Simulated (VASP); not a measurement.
A run of VASP 6.6.1 is set up as follows.

File INCAR:

```
ALGO = Normal
EDIFF = 1E-6
ENCUT = 520
GGA = PE
GGA_COMPAT = F
ISIF = 2
ISMEAR = -1
LASPH = T
LCHARG = T
LELF = T
LREAL = F
LVHAR = T
LWAVE = F
NBANDS = 91
NELM = 120
PREC = Accurate
SIGMA = 0.01
```

Contents of KPOINTS:

```
k-points
0
Gamma
  1 1 1
```

The input POSCAR:

```
Hf4Si3O16
1.0
    6.6453439200      0.0000000000      0.0000000000
    0.0000000000      6.6453439200      0.0000000000
    0.0000000000      0.0000000000      6.0143162900
Hf Si O
4 3 16
Direct
    0.0334987929     -0.0232618510      0.0639301263
    0.4480032991      0.5730762841      0.4741574707
   -0.0327515028      0.4752073088      0.2867022479
    0.5417722609      0.0513759715      0.7901972179
    0.1377411028      0.4771068342      0.8558675254
    0.4932904962      0.0077151763      0.2563140889
    0.0331061872     -0.0352154836      0.5647677701
   -0.0163860594      0.7742163629      0.4022866247
    0.4810978993      0.3807062555      0.7612211894
    0.1384826746      0.4772118702      0.5851404932
    0.7133295217     -0.0160217441      0.1340185586
    0.3667467071      0.1269076530      0.0603682917
    0.7015203511      0.4065672195      0.4044484664
    0.0520614139      0.1458595690      0.3744606854
    0.5543363962      0.7699022145      0.6555039359
    0.3762812023      0.5023967217     -0.0722959983
    0.8551387360      0.0203638821      0.7470011192
    0.0368500115      0.6588715426      1.0002578365
    0.4823291373      0.1414450495      0.4788614135
    0.0175506342      0.2979761505      0.9835184441
    0.3455076257      0.8099591330      0.2805700463
    0.2098266120     -0.0640501086      0.7538487804
    0.6685551649      0.5473852134      0.2139411926
```

Potentials or basis: VASP PAW PBE potentials, release 64 (Hf_pv, Si, O).

Launch:

```sh
$ cat potpaw_PBE.64/Hf_pv/POTCAR potpaw_PBE.64/Si/POTCAR potpaw_PBE.64/O/POTCAR > POTCAR
$ mpirun -np 1 vasp_gam > vasp.out
```

(1) Predict the pressure.

(2) Predict the largest force.

(3) Estimate the band gap on the k mesh.

Results:

(1) 4.9 GPa.

(2) 1.072 eV/Å.

(3) 3.61 eV.

Caveat: the k points lie up to 1.04 Å⁻¹ apart; spin-orbit coupling is left out, which moves the levels of the heavy elements.

Cost: the PBE single point behind this (23 atoms in its input) needed 42 s of wall time on one MPI rank of AMD EPYC 7R43 (Zen 3). The host was shared with other jobs, which can slow a run.
